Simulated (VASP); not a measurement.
Input of a VASP 6.6.1 run:

INCAR

```
SYSTEM = MgSe
PREC = Accurate
ENCUT = 600
EDIFF = 1E-6
ISMEAR = 0
SIGMA = 0.01
LREAL = .False.
LASPH = .True.
NELM = 120
ALGO = Normal
ISIF = 2
LWAVE = .False.
LCHARG = .False.
GGA = PS
NBANDS = 11
GGA_COMPAT = .False.
```

KPOINTS

```
regular mesh
0
Gamma
  4 4 4
  0 0 0
```

Contents of POSCAR:

```
MgSe
1.0
    0.0000000000      2.9388459875      3.0100675732
    2.9388459875      0.0000000000      3.0100675732
    2.9388459875      2.9388459875      0.0000000000
Mg Se
1 1
Direct
    0.0000000000      0.0000000000      0.0000000000
    0.2500000000      0.2500000000      0.2500000000
```

Potentials or basis: VASP PAW PBE potentials, release 64 (Mg, Se).

The run is started by

```sh
$ cat potpaw_PBE.64/Mg/POTCAR potpaw_PBE.64/Se/POTCAR > POTCAR
$ mpirun -np 1 vasp_std > vasp.out
```

Problem. Predict the band gap on the k mesh.

Solution. 2.51 eV.

Problem. Predict the pressure.

Solution. 0.4 GPa.

Stress tensor (GPa, compression positive):
```
0.56 0.00 0.00
0.00 0.56 0.00
0.00 0.00 0.11
```

Caveat: the k points lie up to 0.46 Å⁻¹ apart; the PAW data sets were made with another functional, which shifts forces and pressure a little.

Time and hardware: the PBEsol single point behind this (2 atoms in its input) took 10 s of wall time on one MPI rank of Intel Xeon Platinum 8375C (Ice Lake). The host was shared with other jobs.
